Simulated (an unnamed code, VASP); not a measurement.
**Sc4Mo in VASP and in the unnamed code**

INCAR

```
PREC = Accurate ; ENCUT = 600
EDIFF = 1E-7 ; ISMEAR = 0
SIGMA = 0.1 ; LREAL = False
LASPH = True ; NELM = 60
ALGO = Normal ; ISIF = 3
LWAVE = False ; LCHARG = False
GGA = PE ; IBRION = 2
NSW = 90 ; EDIFFG = -0.04
```

Contents of KPOINTS:

```
regular mesh
0
Gamma
  4 4 4
```

POSCAR

```
Sc4Mo
1.0
    4.5081909600      0.0000000000      0.0000000000
    0.0000000000      4.5081909600      0.0000000000
    0.0000000000      0.0000000000      4.5081909600
Sc Mo
4 1
Direct
    0.5000000000      0.0000000000      0.0000000000
    0.0000000000      0.5000000000      0.0000000000
    0.0000000000      0.0000000000      0.5000000000
    0.5000000000      0.5000000000      0.5000000000
    0.0000000000      0.0000000000      0.0000000000
```

Input for the unnamed code:

```yaml
crystal:
  lattice:
    - [4.50819096, 0.0, 0.0]
    - [0.0, 4.50819096, 0.0]
    - [0.0, 0.0, 4.50819096]
  atoms:
    - { symbol: Sc, position: [0.5, 0.0, 0.0] }
    - { symbol: Sc, position: [0.0, 0.5, 0.0] }
    - { symbol: Sc, position: [0.0, 0.0, 0.5] }
    - { symbol: Sc, position: [0.5, 0.5, 0.5] }
    - { symbol: Mo, position: [0.0, 0.0, 0.0] }
basis:
  ecutwfc: 420
kpoints:
  mp_grid: { grid: [4, 4, 4] }
hamiltonian:
  xc: pbe
scf:
  occupations: { method: gaussian, width: 0.1 }
  lower_state_search: "off"
output:
  forces: true
  stress: true
  eigenvalues: true
relax:
  adjacent_minimum: "off"
  f_tol: 0.04
  max_steps: 70
  cell: { stress_tol: 0.4 }
```

Alike in both runs: task relaxation of cell and atoms; functional PBE; k mesh 4 × 4 × 4; occupations gaussian, width 0.1 eV; no spin polarisation.

```csv
,VASP,unnamed code
version,VASP 6.6.1,unnamed code
potentials or method,"VASP PAW PBE potentials, release 64 (Sc_sv, Mo_sv), cutoff 600 eV","scalar-relativistic, plane waves, PAW"
valence electrons in the cell,58,58
```

```tsv
	VASP	unnamed code	unnamed code less VASP
gap on the k mesh at the Fermi level, each at its own relaxed structure (eV)	none	none	-
relaxed volume (Å³/atom)	25.38	25.32	-0.063
relaxed length of the cell vector where the two differ most in proportion (Å)	5.025	5.021	-0.0042
```

A gap of «none» marks a metal or a gap that the smearing closes.

Noted on VASP's run: the volume moved by over 15 %.

How long it took:

- unnamed code: 13 s of wall time on 1 thread of an Intel Xeon Platinum 8488C (Sapphire Rapids), started by `dft run input.yaml --threads 1 --pin off --max-ram 2560MiB --backend cpu --events-out ev --progress --plain --runs-dir out`.

Each time is that of a single run on a host shared with other jobs, which can slow it. The unnamed code's time covers its whole relaxation, of 6 steps. The unnamed code was a development build.
